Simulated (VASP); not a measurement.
Wanted: the native input for a VASP 6.6.1 run.

```yaml
Task: single point
Functional: PBE
Potentials_or_basis: VASP PAW PBE potentials, release 64 (Nb_sv)
Cutoff: 500 eV
k_mesh: 18 × 18 × 18
Occupations: gaussian, width 0.05 eV
Spin: no spin polarisation
Dipole_correction: no
Further_INCAR_settings: ALGO = Normal; EDIFF = 1e-06; NBANDS = 12
```

The structure of Nb lies in POSCAR:

```
Nb
1.0
   -1.6558913585      1.6558913585      1.6558913585
    1.6558913585     -1.6558913585      1.6558913585
    1.6558913585      1.6558913585     -1.6558913585
Nb
1
Direct
    0.0000000000      0.0000000000      0.0000000000
```

One way to write it, as run:

INCAR

```
SYSTEM = Nb
PREC = Accurate
ENCUT = 500
EDIFF = 1E-6
ISMEAR = 0
SIGMA = 0.05
LREAL = .FALSE.
LASPH = .TRUE.
NELM = 120
ALGO = Normal
ISIF = 2
LWAVE = .FALSE.
LCHARG = .FALSE.
GGA = PE
NBANDS = 12
GGA_COMPAT = .FALSE.
```

KPOINTS

```
regular mesh
0
G
  18 18 18
  0 0 0
```

Potentials or basis: VASP PAW PBE potentials, release 64 (Nb_sv).

Run with:

```sh
$ cat potpaw_PBE.64/Nb_sv/POTCAR > POTCAR
$ mpirun -np 1 vasp_std > vasp.out
```

Results of the run:

```yaml
Pressure: -0.6 GPa
Band_gap_on_the_k_mesh: zero (an odd number of electrons rules out a gap without spin polarisation)
```

It took 20 s on 1 thread of Intel Xeon 8481C, on a shared host, peak memory 0.16 GiB.
